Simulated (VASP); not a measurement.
Input of a VASP 6.6.1 run:

Contents of INCAR:

```
SYSTEM = Al3InN4
PREC = Accurate
ENCUT = 600
EDIFF = 1E-6
ISMEAR = -1
SIGMA = 0.02
LREAL = .False.
LASPH = .True.
NELM = 120
ALGO = Normal
ISIF = 2
LWAVE = .False.
LCHARG = .False.
GGA = PE
NBANDS = 31
GGA_COMPAT = .False.
```

The input KPOINTS:

```
Automatic mesh
0
Gamma
  8 4 6
  0 0 0
```

POSCAR

```
Al3InN4
1.0
    3.2099171215      0.0000000000      0.0000000000
    0.0000000000      6.4777734561      0.0000000000
    0.0000000000      0.0000000000      4.5481122039
Al N In
3 4 1
Direct
    0.0000000000      0.7619692982     -0.0004939860
    0.5000000000      0.0000000000      0.4964898384
    0.0000000000      0.2380307018     -0.0004939860
    0.5000000000      0.7748825277      0.2303564211
    0.0000000000      0.0000000000      0.7377302902
    0.5000000000      0.2251174723      0.2303564211
    0.0000000000      0.5000000000      0.8089851356
    0.5000000000      0.5000000000      0.4970698656
```

Potentials or basis: VASP PAW PBE potentials, release 64 (Al, N, In_d).

Run with:

```console
$ cat potpaw_PBE.64/Al/POTCAR potpaw_PBE.64/N/POTCAR potpaw_PBE.64/In_d/POTCAR > POTCAR
$ mpirun -np 1 vasp_std > vasp.out
```

Q: Estimate the pressure.

A: -0.2 GPa.

Q: What does it give for the band gap on the k mesh?

A: 1.86 eV (least direct gap 1.93 eV).

Forces on the atoms (eV/Å):
```
Al   0.000  0.000 -0.001
Al   0.000  0.000  0.001
Al   0.000  0.000 -0.001
N    0.000  0.019 -0.014
N    0.000  0.000 -0.002
N    0.000 -0.019 -0.014
N    0.000  0.000  0.038
In   0.000  0.000 -0.007
```

Caveat: spin-orbit coupling is left out, which moves the levels of the heavy elements. A k mesh can miss the band edges.

Timing: the PBE single point behind this (8 atoms in its input) took 5.1 min of wall time on one MPI rank of virtual AMD Turin. The host was shared, so the time is rough.
